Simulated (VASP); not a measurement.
Runs of VASP 6.6.1 on SiNi2. The structure is that of space group P6_3/mmc (No. 194), or close to it. The cells are those of the table. 

```tsv
cell	gap on the mesh (eV)	pressure (GPa)
a = 3.715, b = 3.715, c = 5.101 Å, angles 90.0, 90.0, 120.0°, 6 atoms	none	(b)
a = 4.102, b = 4.102, c = 5.222 Å, angles 90.0, 90.0, 120.0°, 6 atoms	none	-26.0
a = 3.792, b = 3.792, c = 5.003 Å, angles 90.0, 90.0, 120.0°, 6 atoms	none	7.7
a = 3.792, b = 3.792, c = 4.986 Å, angles 90.0, 90.0, 120.0°, 6 atoms	none	8.5
a = 3.947, b = 3.947, c = 5.025 Å, angles 90.0, 90.0, 120.0°, 6 atoms	none	-11.5
a = 4.024, b = 4.024, c = 5.124 Å, angles 90.0, 90.0, 120.0°, 6 atoms	none	(a)
```

Alike in all rows: task single point; level r2SCAN; potentials or basis VASP PAW PBE potentials, release 64 (Si, Ni); no spin polarisation; k mesh 12 × 12 × 8; cutoff (eV) 520; smearing gaussian 0.1 eV.

Question: Fill in the values left out.

Answer: (a) -20.0; (b) 15.9.

Caveats: the PAW data sets were made with another functional, which shifts forces and pressure a little; the cell stands under tension (at least some runs); the stress differs along the axes, from 0 to 24 GPa (at least some runs); the stress differs along the axes, from 0 to 11 GPa (at least some runs); the stress differs along the axes, from 1 to 12 GPa (at least some runs).

A gap of «none» marks levels without a gap at the run's occupations.

Cost: 6 timed runs behind this (r2SCAN single point; inputs of 6 atoms) took 5.3 to 18 min of wall time each (median 7.6 min), on one MPI rank of various AMD EPYC and Intel Xeon processors. Launch command: `mpirun -np 1 vasp_std > vasp.out`. The hosts were shared with other jobs, which can slow a run.
